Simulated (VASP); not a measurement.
The system is Be7S.

```
CELL_PARAMETERS angstrom
5.01786 0.00000 0.00000
-2.50893 4.34560 0.00000
0.00000 0.00000 4.21820
ATOMIC_POSITIONS crystal
Be 0.50048 0.00097 0.50000
Be 0.99903 0.49951 0.50000
Be 0.50048 0.49951 0.50000
Be 0.16737 0.83263 0.00000
Be 0.66526 0.83263 0.00000
Be 0.16737 0.33474 0.00000
Be 0.66667 0.33333 0.00000
S 0.00000 0.00000 0.50000
```

The cell was generated, and may not be a known phase.

* Program: VASP 6.6.1
* Task: relaxation of cell and atoms
* Functional: PBE
* Potentials or basis: VASP PAW PBE potentials, release 64 (Be, S)
* Cutoff: 600 eV
* k mesh: 4 × 4 × 4
* Occupations: gaussian, width 0.2 eV
* Spin: no spin polarisation

At the start: pressure -15.4 GPa; volume 11.50 Å³/atom.

Problem. Where does the relaxation end?

Solution. Over 7 steps the energy falls by 193.6 meV/atom and the volume is 9.38 Å³/atom (-18.4 %); space group P-6m2 (No. 187, to 0.1 Å) before and after.

Step by step:
```tsv
step	energy change (eV)	largest force (eV/Å)	pressure (GPa)	volume (Å³)
1	0.0000	0.2659	-15.37	91.98
2	-1.2078	0.1393	-4.95	78.00
3	-1.3631	0.0912	1.64	72.97
4	-1.3661	0.0879	2.82	72.22
5	-1.5053	0.0725	3.30	72.34
6	-1.5148	0.0626	3.85	72.35
7	-1.5485	0.0370	0.10	75.05
```

Final structure:
```
CELL_PARAMETERS angstrom
4.47628 0.00000 0.00000
-2.23814 3.87657 0.00000
0.00000 0.00000 4.32514
ATOMIC_POSITIONS crystal
Be 0.50225 0.00451 0.50000
Be 0.99549 0.49775 0.50000
Be 0.50225 0.49775 0.50000
Be 0.16879 0.83121 0.00000
Be 0.66241 0.83121 0.00000
Be 0.16879 0.33759 0.00000
Be 0.66667 0.33333 0.00000
S 0.00000 0.00000 0.50000
```

Caveat: the k points lie up to 0.41 Å⁻¹ apart in the final cell, too coarse for converged energies and pressures of a metal; the volume moved by over 15 % at a fixed basis, so the end points are rough; the relaxation stopped at a loose force limit of 0.08 eV/Å, so its end isn't a converged minimum.

Time and hardware: the PBE cell relaxation behind this (8 atoms in its input) took 2.4 min of wall time on one MPI rank of AMD EPYC (Zen 4). The command was `mpirun -np 1 vasp_std > vasp.out`. The host was shared with other jobs, which can slow a run.
